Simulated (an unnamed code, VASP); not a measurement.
# Two plane-wave programs on KCl

INCAR

```
ALGO     = Normal         # electronic algorithm
EDIFF    = 1E-6           # SCF threshold, eV
ENCUT    = 500            # plane-wave cutoff, eV
GGA      = PE             # functional
GGA_COMPAT= F            
ISIF     = 2              # what is computed and relaxed
ISMEAR   = -1             # smearing method
LASPH    = T              # aspherical terms in the spheres
LCHARG   = T              # write CHGCAR
LELF     = T              # ELF
LREAL    = F              # projectors in reciprocal space
LVHAR    = T            
LWAVE    = F              # write WAVECAR
NBANDS   = 15             # bands
NELM     = 120            # most SCF steps
PREC     = Accurate       # precision mode
SIGMA    = 0.02           # smearing width, eV
```

Contents of KPOINTS:

```
k-points
0
Gamma
  6 6 6
```

Contents of POSCAR:

```
KCl
1.0
   -0.0282336268      3.5072828324      3.5072828324
    3.5072828324     -0.0282336268      3.5072828324
    3.4790492056      3.4790492056      0.0000000000
K Cl
1 1
Direct
   -0.0018232074     -0.0018232074      0.0018232074
    0.2518232074      0.2518232074      0.2481767926
```

Input for the unnamed code:

```yaml
crystal:
  lattice:
    - [-0.0282336268, 3.5072828324, 3.5072828324]
    - [3.5072828324, -0.0282336268, 3.5072828324]
    - [3.4790492056, 3.4790492056, 0.0]
  atoms:
    - { symbol: K, position: [-0.0018232074, -0.0018232074, 0.0018232074] }
    - { symbol: Cl, position: [0.2518232074, 0.2518232074, 0.2481767926] }
kpoints:
  mp_grid: { grid: [6, 6, 6] }
  band_path:
    path:
      - [0.0, 0.0, 0.0]
      - [-0.5, -0.5, 0.0]
      - [-0.375, -0.375, 0.25]
      - [-0.375, 0.0, 0.375]
      - [0.0, 0.0, 0.5]
      - [-0.5, -0.25, 0.25]
    npoints: 1
hamiltonian:
  xc: pbe
scf:
  occupations: { method: fermi_dirac, width: 0.02 }
  n_extra_bands: 4
output:
  forces: true
  stress: true
  eigenvalues: true
  write_density: true
  write_potential: true
  elf: true
  volumetric_format: npy
```

Change from the starting cell: shear_xy strain -1.6%.

Alike in both runs: task single point; functional PBE; k mesh 6 × 6 × 6; occupations fermi-dirac, width 0.02 eV; no spin polarisation.

|  | VASP | unnamed code |
| --- | --- | --- |
| version | VASP 6.6.1 | unnamed code |
| potentials or method | VASP PAW PBE potentials, release 64 (K_sv, Cl) | plane waves, PAW |
| plane-wave cutoff (eV) | 500 | 420 |
| valence electrons in the cell | 16 | 16 |

```csv
,VASP,unnamed code,unnamed code less VASP
gap on the k mesh at the Fermi level (eV),4.76,4.76,+0.001
pressure (GPa),0.3,0.3,-0.01
```

With one functional, cell and mesh, what is left measures potentials, basis and numerics.

How long it took:

- unnamed code: 6.1 s of wall time on 4 threads (processor not recorded), started by `dft run input.yaml --threads 4 --pin off --max-ram 3686MiB --backend cpu --events-out ev --progress --plain --runs-dir out`.

Each run was timed once on a shared host, so it is rough. A time includes anything else that the run computed. The unnamed code was a development build.
